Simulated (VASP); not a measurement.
# CuI (F-43m) in VASP: further runs

The runs below take CuI through single point, relaxation of cell and atoms, with PBE+D3(BJ).

All numbers are computed with VASP 6.6.1; they aren't measurements. Logs are shortened: lines on timing, memory, paths and dates and some standing lists are left out, and cuts for length are marked.

### Step 1. The cell of the first run

The structure is cubic, space group F-43m (No. 216). The conventional cell has a = 5.970 Å, b = 5.970 Å, c = 5.970 Å, α = 90.00°, β = 90.00°, γ = 90.00°. Within 3.4 Å of Cu (site symmetry -43m) lie 4 I at 2.58 Å. I (site symmetry -43m) has 4 Cu at 2.58 Å within 3.4 Å.

### Step 2. Single point, PBE+D3(BJ)

INCAR

```
SYSTEM = CuI
PREC = Accurate
ENCUT = 600
EDIFF = 1E-6
ISMEAR = 0
SIGMA = 0.02
LREAL = .False.
LASPH = .True.
NELM = 120
ALGO = Normal
ISIF = 2
LWAVE = .False.
LCHARG = .False.
GGA = PE
IVDW = 12
NBANDS = 16
GGA_COMPAT = .False.
```

KPOINTS

```
regular mesh
0
Gamma
  8 8 8
  0 0 0
```

POSCAR

```
CuI
1.0
    0.0000000000      2.9847552729      2.9847552729
    2.9847552729      0.0000000000      2.9847552729
    2.9847552729      2.9847552729      0.0000000000
Cu I
1 1
Direct
    0.2500000000      0.2500000000      0.2500000000
    0.0000000000      0.0000000000      0.0000000000
```

Potentials or basis: VASP PAW PBE potentials, release 64 (Cu, I).

Command:

```console
$ cat potpaw_PBE.64/Cu/POTCAR potpaw_PBE.64/I/POTCAR > POTCAR
$ mpirun -np 1 vasp_std > vasp.out
```

OUTCAR:

```text
SYSTEM = CuI
   PREC = Accurate
   ENCUT = 600
   EDIFF = 1E-6
   ISMEAR = 0
   LREAL = .False.
   LASPH = .True.
   NELM = 120
   ISIF = 2
   GGA = PE
   IVDW = 12
 IVDW          = 12

 ion  position               nearest neighbor table
   1  0.250  0.250  0.250-   2 2.58   2 2.58   2 2.58   2 2.58
   2  0.000  0.000  0.000-   1 2.58   1 2.58   1 2.58   1 2.58

  LATTYP: Found a face centered cubic cell.
 ALAT       =     5.9695105458

  Lattice vectors:

 A1 = (   0.0000000000,   2.9847552729,   2.9847552729)
 A2 = (   2.9847552729,   0.0000000000,   2.9847552729)
 A3 = (   2.9847552729,   2.9847552729,   0.0000000000)

Analysis of symmetry for initial positions (statically):
=====================================================================
 Subroutine PRICEL returns:
 Original cell was already a primitive cell.

 Routine SETGRP: Setting up the symmetry group for a
 face centered cubic supercell.

 Subroutine GETGRP returns: Found 24 space group operations
 (whereof 24 operations were pure point group operations)
 out of a pool of 48 trial point group operations.

The static configuration has the point symmetry T_d .

Analysis of symmetry for dynamics (positions and initial velocities):
=====================================================================
 Subroutine PRICEL returns:
 Original cell was already a primitive cell.

 Routine SETGRP: Setting up the symmetry group for a
 face centered cubic supercell.

 Subroutine GETGRP returns: Found 24 space group operations
 (whereof 24 operations were pure point group operations)
 out of a pool of 48 trial point group operations.

The dynamic configuration has the point symmetry T_d .

 Subroutine INISYM returns: Found 24 space group operations
 (whereof 24 operations are pure point group operations),
 and found     1 'primitive' translations

----------------------------------------------------------------------------------------

                                     Primitive cell

  volume of cell :      53.1810

  direct lattice vectors                    reciprocal lattice vectors
     0.000000000  2.984755273  2.984755273    -0.167517922  0.167517922  0.167517922
     2.984755273  0.000000000  2.984755273     0.167517922 -0.167517922  0.167517922
     2.984755273  2.984755273  0.000000000     0.167517922  0.167517922 -0.167517922

  length of vectors
     4.221081387  4.221081387  4.221081387     0.290149552  0.290149552  0.290149552

  position of ions in fractional coordinates (direct lattice)
     0.250000000  0.250000000  0.250000000
     0.000000000  0.000000000  0.000000000

  ion indices of the primitive-cell ions
   primitive index   ion index
                 1           1
                 2           2

----------------------------------------------------------------------------------------

 KPOINTS: regular mesh

Automatic generation of k-mesh.
 Grid dimensions read from file:
 generate k-points for:    8    8    8

 Generating k-lattice:

  Cartesian coordinates                     Fractional coordinates (reciprocal lattice)
    -0.020939740  0.020939740  0.020939740     0.125000000  0.000000000  0.000000000
     0.020939740 -0.020939740  0.020939740     0.000000000  0.125000000  0.000000000
     0.020939740  0.020939740 -0.020939740     0.000000000  0.000000000  0.125000000

  Length of vectors
     0.036268694  0.036268694  0.036268694

  Shift w.r.t. Gamma in fractional coordinates (k-lattice)
     0.000000000  0.000000000  0.000000000

 Subroutine IBZKPT returns following result:
 ===========================================

 Found     29 irreducible k-points:

 Following reciprocal coordinates:
            Coordinates               Weight
  0.000000  0.000000  0.000000      1.000000
  0.125000  0.000000  0.000000      8.000000
  0.250000  0.000000  0.000000      8.000000
  0.375000  0.000000  0.000000      8.000000
  0.500000  0.000000  0.000000      4.000000
  0.125000  0.125000  0.000000      6.000000
[... 16 lines left out ...]
  0.500000  0.250000  0.125000     48.000000
 -0.375000  0.250000  0.125000     24.000000
 [... further k-points ...]
   k-points           NKPTS =     29   k-points in BZ     NKDIM =     29   number of bands    NBANDS=     16
   number of dos      NEDOS =    301   number of ions     NIONS =      2
   total plane-waves  NPLWV =  46656
   dimension x,y,z NGX =    36 NGY =   36 NGZ =   36
   dimension x,y,z NGXF=    72 NGYF=   72 NGZF=   72
   ions per type =               1   1
   NGX,Y,Z   is equivalent  to a cutoff of  14.18, 14.18, 14.18 a.u.
   NGXF,Y,Z  is equivalent  to a cutoff of  28.36, 28.36, 28.36 a.u.
 SYSTEM =  CuI
   PREC   = accura    normal or accurate (medium, high low for compatibility)
   ISTART =      0    job   : 0-new  1-cont  2-samecut
   ICHARG =      2    charge: 1-file 2-atom 10-const
   ISPIN  =      1    spin polarized calculation?
   LNONCOLLINEAR =      F non collinear calculations
   LSORBIT =      F    spin-orbit coupling
   LASPH  =      T    aspherical Exc in radial PAW
   ENCUT  =  600.0 eV  44.10 Ry    6.64 a.u.   8.43  8.43  8.43*2*pi/ulx,y,z
   NELM   =    120;   NELMIN=  2; NELMDL= -5     # of ELM steps
   EDIFF  = 0.1E-05   stopping-criterion for ELM
   LREAL  =      F    real-space projection
   EDIFFG = 0.1E-04   stopping-criterion for IOM
   NSW    =      0    number of steps for IOM
   IBRION =     -1    ionic relax: 0-MD 1-quasi-New 2-CG
   NFREE  =      0    steps in history (QN), initial steepest desc. (CG)
   ISIF   =      2    stress and relaxation
   ISYM   =      2    0-nonsym 1-usesym 2-fastsym
   POTIM  = 0.5000    time-step for ionic-motion
   TEBEG  =    0.0;   TEEND  =   0.0 temperature during run
   PSTRESS=    0.0 pullay stress
   NELECT =      18.0000    total number of electrons
   NUPDOWN=      -1.0000    fix difference up-down
   EMIN   =  10.00;   EMAX   =-10.00  energy-range for DOS
   EFERMI =   0.00;   METHOD = LEGACY
   ISMEAR =     0;   SIGMA  =   0.02  broadening in eV -4-tet -1-fermi 0-gaus
   EFERMI_NEDOS =   21; number of points for ismear=-14 and -15
   IALGO  =     38    algorithm
   IMIX   =      4    mixing-type and parameters
     AMIX     =   0.40;   BMIX     =  1.00
     AMIX_MAG =   1.60;   BMIX_MAG =  1.00
  volume/ion in A,a.u.               =      26.59       179.44
  Fermi-wavevector in a.u.,A,eV,Ry     =   1.140898  2.155985 17.710009  1.301649
  Thomas-Fermi vector in A             =   2.277600
   LORBIT       =      0    0 simple, 1 ext, 2 COOP (PROOUT), +10 PAW based schemes
   GGA     = PE    functional components
   LHFCALC =     F    Hartree Fock is set to
   AEXX    =    0.0000 exact exchange contribution
   IVDW    =    12    specifies the selected vdW correction
   LEPSILON=     F    determine dielectric tensor
   LRPA    =     F    only Hartree local field effects (RPA)
 non-spin polarized calculation
 Gauss-broadening in eV      SIGMA  =   0.02
  energy-cutoff  :      600.00
  volume of cell :       53.18
 maximum number of plane-waves:      1807
 NGX is ok and might be reduce to    36

 number of electron      17.9999991 magnetization

 Free energy of the ion-electron system (eV)
  ---------------------------------------------------
  ext. energy  EPLUGINS =         0.00000000
  ---------------------------------------------------
  free energy    TOTEN  =        -5.53974108 eV

  energy without entropy =       -5.53974108  energy(sigma->0) =       -5.53974108

 E-fermi :   5.0725     XC(G=0):  -9.1549

 val. band max:        4.9461499424   @ k =   0.0000   0.0000   0.0000
 cond. band min:       6.2182549208   @ k =   0.0000   0.0000   0.0000
 fundamental gap:      1.2721049784
 Fermi energy:         5.0725019116

 k-point     1 :       0.0000    0.0000    0.0000
  band No.  band energies     occupation
      1      -9.3162      2.00000
      2       1.0912      2.00000
      3       1.0912      2.00000
      4       1.0912      2.00000
      5       2.8956      2.00000
      6       2.8956      2.00000
[... 8 lines left out ...]
     15      14.6080      0.00000
     16      14.6080      0.00000

 k-point     2 :       0.1250    0.0000    0.0000
  band No.  band energies     occupation
      1      -9.2355      2.00000
      2       0.7942      2.00000
      3       1.0988      2.00000
      4       1.0988      2.00000
      5       2.8887      2.00000
      6       2.8887      2.00000
[... 8 lines left out ...]
     15      13.9054      0.00000
     16      13.9524      0.00000

 k-point     3 :       0.2500    0.0000    0.0000
  band No.  band energies     occupation
      1      -9.0276      2.00000
      2       0.0746      2.00000
      3       1.1139      2.00000
      4       1.1139      2.00000
      5       2.8851      2.00000
      6       2.8851      2.00000
[... 8 lines left out ...]
     15      13.7015      0.00000
     16      13.8798      0.00000

 k-point     4 :       0.3750    0.0000    0.0000
  band No.  band energies     occupation
      1      -8.7973      2.00000
      2      -0.6353      2.00000
      3       1.1234      2.00000
      4       1.1234      2.00000
      5       2.9063      2.00000
      6       2.9063      2.00000
[... 8 lines left out ...]
     15      14.6631      0.00000
     16      14.6631      0.00000
[... 324 lines left out ...]
 k-point    22 :       0.3750    0.2500    0.1250
  band No.  band energies     occupation
      1      -8.8655      2.00000
      2      -0.1314      2.00000
      3       0.8779      2.00000
      4       1.1037      2.00000
      5       2.8190      2.00000
      6       2.9353      2.00000
[... 8 lines left out ...]
     15      15.3448      0.00000
     16      16.4080      0.00000

 k-point    23 :       0.5000    0.2500    0.1250
  band No.  band energies     occupation
      1      -8.6736      2.00000
      2      -0.4909      2.00000
      3       0.6441      2.00000
      4       1.0933      2.00000
      5       2.8443      2.00000
      6       2.9115      2.00000
[... 8 lines left out ...]
     15      15.7216      0.00000
     16      16.5430      0.00000

 k-point    24 :      -0.3750    0.2500    0.1250
  band No.  band energies     occupation
      1      -8.5889      2.00000
      2      -0.6466      2.00000
      3       0.5416      2.00000
      4       1.0815      2.00000
      5       2.8249      2.00000
      6       2.9070      2.00000
[... 8 lines left out ...]
     15      15.7948      0.00000
     16      16.4095      0.00000

 [... further k-points ...]

------------------------ aborting loop because EDIFF is reached ----------------------------------------

 Edisp (eV)   -0.72125

 E8    (eV) :    -0.3168

  FORCE on cell =-STRESS in cart. coord.  units (eV):
  Direction    XX          YY          ZZ          XY          YZ          ZX
  --------------------------------------------------------------------------------------
  -------------------------------------------------------------------------------------
  Total       0.00506     0.00506     0.00506    -0.00000    -0.00000    -0.00000
  in kB       0.15243     0.15243     0.15243    -0.00000    -0.00000    -0.00000
  external pressure =        0.15 kB  Pullay stress =        0.00 kB

 VOLUME and BASIS-vectors are now :
 -----------------------------------------------------------------------------
  energy-cutoff  :      600.00
  volume of cell :       53.18
      direct lattice vectors                 reciprocal lattice vectors
     0.000000000  2.984755273  2.984755273    -0.167517922  0.167517922  0.167517922
     2.984755273  0.000000000  2.984755273     0.167517922 -0.167517922  0.167517922
     2.984755273  2.984755273  0.000000000     0.167517922  0.167517922 -0.167517922

 POSITION                                       TOTAL-FORCE (eV/Angst)
 -----------------------------------------------------------------------------------
      1.49238      1.49238      1.49238         0.000000      0.000000      0.000000
      0.00000      0.00000      0.00000        -0.000000     -0.000000     -0.000000
 -----------------------------------------------------------------------------------
    total drift:                                0.000000      0.000000      0.000000

  FREE ENERGIE OF THE ION-ELECTRON SYSTEM (eV)
  ---------------------------------------------------
  free  energy   TOTEN  =        -6.2609871623 eV

  energy  without entropy=       -6.2609871623  energy(sigma->0) =       -6.26098716
```

It took 69 s on 1 thread of Intel Xeon (Emerald Rapids), shared host; peak memory 0.22 GiB.

Results:

- Free energy: -6.2610 eV
- Pressure: 0.0 GPa
- Band gap on the k mesh: 1.27 eV
- Dispersion energy per atom: -0.361 eV

Levels at points of the mesh, in eV from the valence-band top:
| k point | band 5 | band 6 | band 7 | band 8 | band 9 | band 10 | band 11 | band 12 | band 13 | band 14 |
| --- | --- | --- | --- | --- | --- | --- | --- | --- | --- | --- |
| (0.00, 0.00, 0.00) | -2.05 | -2.05 | 0.00 | 0.00 | 0.00 | 1.27 | 4.82 | 4.82 | 4.82 | 8.24 |
| (0.50, 0.00, 0.00) | -2.02 | -2.02 | -1.97 | -0.78 | -0.78 | 2.20 | 5.37 | 5.37 | 7.47 | 9.32 |
| (0.50, 0.50, 0.00) | -2.08 | -1.98 | -1.96 | -1.67 | -1.67 | 2.62 | 2.88 | 9.52 | 10.00 | 10.00 |

Caveat: spin-orbit coupling is left out, which moves the levels of the heavy elements.

### Step 3. Relaxation of cell and atoms, PBE+D3(BJ)

This run uses another cell than the first one, of 27.86 Å³/atom.

INCAR

```
SYSTEM = CuI
ALGO     = Normal         ! electronic algorithm
EDIFF    = 1E-7           ! SCF threshold, eV
EDIFFG   = -0.002         ! ionic threshold
ENCUT    = 600            ! plane-wave cutoff, eV
GGA      = PE             ! functional
GGA_COMPAT= .FALSE.      
IBRION   = 2              ! ionic algorithm
ISIF     = 3              ! what is computed and relaxed
ISMEAR   = 0              ! smearing method
IVDW     = 12             ! dispersion correction
LASPH    = .TRUE.         ! aspherical terms in the spheres
LCHARG   = .FALSE.        ! write CHGCAR
LREAL    = .FALSE.        ! projectors in reciprocal space
LWAVE    = .FALSE.        ! write WAVECAR
NELM     = 120            ! most SCF steps
NELMIN   = 4            
NSW      = 100            ! ionic steps
PREC     = Accurate       ! precision mode
SIGMA    = 0.02           ! smearing width, eV
```

KPOINTS

```
k-points
0
G
  8 8 8
  0 0 0
```

POSCAR

```
CuI
1.0
    0.0000000000      3.0315000000      3.0315000000
    3.0315000000      0.0000000000      3.0315000000
    3.0315000000      3.0315000000      0.0000000000
Cu I
1 1
Direct
    0.2500000000      0.2500000000      0.2500000000
    0.0000000000      0.0000000000      0.0000000000
```

Potentials or basis: VASP PAW PBE potentials, release 64 (Cu, I).

Command:

```console
$ cat potpaw_PBE.64/Cu/POTCAR potpaw_PBE.64/I/POTCAR > POTCAR
$ mpirun -np 1 vasp_std > vasp.out
```

Wall time 75 s (1 thread of Intel Xeon 8481C, shared host); peak memory 0.23 GiB.

The run converged. Its results:

```yaml
Free_energy: -6.2613 eV
Relaxed_volume: 26.63 Å³/atom
Relaxed_cell: a = 4.223 Å, b = 4.223 Å, c = 4.223 Å, α = 60.00°, β = 60.00°, γ = 60.00°
Space_group_after_relaxing_to_0.1_Å: F-43m (No. 216)
Energy_gained_by_relaxing: 7.5 meV/atom
Ionic_steps: 3
Pressure_after_relaxing: 0.0 GPa
Band_gap_on_the_k_mesh: 1.27 eV
Dispersion_energy_per_atom: -0.360 eV
```

The path:
```csv
step,energy change (eV),largest force (eV/Å),pressure (GPa),volume (Å³)
1,0.0000,0.0000,-1.87,55.72
2,-0.0150,0.0000,0.12,53.14
3,-0.0151,0.0000,0.00,53.26
```

Final structure:
```xyz
2
Lattice="0.0000 2.9863 2.9863 2.9863 0.0000 2.9863 2.9863 2.9863 0.0000" Properties=species:S:1:pos:R:3 pbc="T T T"
Cu    1.4931    1.4931    1.4931
I     0.0000    0.0000    0.0000
```

Levels at points of the mesh, in eV from the valence-band top:
| k point | band 5 | band 6 | band 7 | band 8 | band 9 | band 10 | band 11 | band 12 | band 13 |
| --- | --- | --- | --- | --- | --- | --- | --- | --- | --- |
| (0.00, 0.00, 0.00) | -2.04 | -2.04 | 0.00 | 0.00 | 0.00 | 1.27 | 4.82 | 4.82 | 4.82 |
| (0.50, 0.00, 0.00) | -2.01 | -2.01 | -1.97 | -0.78 | -0.78 | 2.20 | 5.37 | 5.37 | 7.47 |
| (0.50, 0.50, 0.00) | -2.08 | -1.98 | -1.95 | -1.66 | -1.66 | 2.62 | 2.88 | 9.51 | 9.99 |

Caveat: spin-orbit coupling is left out, which moves the levels of the heavy elements.

(Continued in part 2 of 2.)
